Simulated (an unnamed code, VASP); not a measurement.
Two plane-wave programs on Zr

The input INCAR:

```
PREC     = Accurate       # precision mode
ENCUT    = 520            # plane-wave cutoff, eV
EDIFF    = 1E-7           # SCF threshold, eV
ISMEAR   = -1             # smearing method
SIGMA    = 0.1            # smearing width, eV
LREAL    = F              # projectors in reciprocal space
LASPH    = T              # aspherical terms in the spheres
NELM     = 80             # most SCF steps
ALGO     = Normal         # electronic algorithm
ISIF     = 2              # what is computed and relaxed
LWAVE    = F              # write WAVECAR
LCHARG   = F              # write CHGCAR
GGA      = CA             # functional
NBANDS   = 19             # bands
```

KPOINTS

```
Automatic mesh
0
Gamma
  12 12 6
```

The input POSCAR:

```
Zr
1.0
    3.1439658570      0.0000000000      0.0000000000
   -1.5719829285      2.7227543008      0.0000000000
    0.0000000000      0.0000000000      5.0894642375
Zr
2
Direct
    0.3333333333      0.6666666667      0.2500000000
    0.6666666667      0.3333333333      0.7500000000
```

Input for the unnamed code:

```yaml
crystal:
  lattice:
    - [3.143965857, 0.0, 0.0]
    - [-1.5719829285, 2.7227543008, 0.0]
    - [0.0, 0.0, 5.0894642375]
  atoms:
    - { symbol: Zr, position: [0.3333333333, 0.6666666667, 0.25] }
    - { symbol: Zr, position: [0.6666666667, 0.3333333333, 0.75] }
hamiltonian:
  xc: lda
  pseudopotentials:
    kind: paw
    paw:
      Zr: "pseudopotentials/Zr.paw"
basis:
  ecutwfc: 600
  fft_grid_basis: typed
kpoints:
  mp_grid: { grid: [12, 12, 6], shift: [0, 0, 0] }
magnetization:
  spin_polarized: false
scf:
  occupations: { method: fermi_dirac, width: 0.1 }
  lower_state_search: "off"
output:
  stress: true
```

Alike in both runs: task single point; functional LDA; k mesh 12 × 12 × 6; occupations fermi-dirac, width 0.1 eV; no spin polarisation.

```csv
,VASP,unnamed code
version,VASP 6.6.1,unnamed code
potentials or method,"VASP PAW LDA potentials, release 64 (Zr_sv), cutoff 520 eV","plane waves (600 eV) with PAW, scalar-relativistic"
valence electrons in the cell,24,24
```

|  | VASP | unnamed code | unnamed code less VASP |
| --- | --- | --- | --- |
| pressure (GPa) | 0.2 | 0.1 | -0.10 |
| traceless stress, the component that is largest in VASP (GPa) | -0.02 | -0.05 | -0.040 |

LDA's correlation is that of Perdew and Zunger in VASP and of Perdew and Wang (1992) in the unnamed code.

Time and hardware:

|  | unnamed code | VASP |
| --- | --- | --- |
| wall time | 2 s | not given |
| run on | 2 threads | 1 core |
| processor | Arm Neoverse V2 | AMD EPYC 7R13 (Zen 3) |
| launch command | `dft run input.yaml --threads 2 --pin off --max-ram 5120MiB --backend cpu --events-out ev --progress --plain --runs-dir out` | `mpirun -np 1 vasp_std > vasp.out` |

Each time is that of a single run on a host shared with other jobs, which can slow it. A time includes anything else that the run computed. The unnamed code was a development build. These times show the scale of the cost.
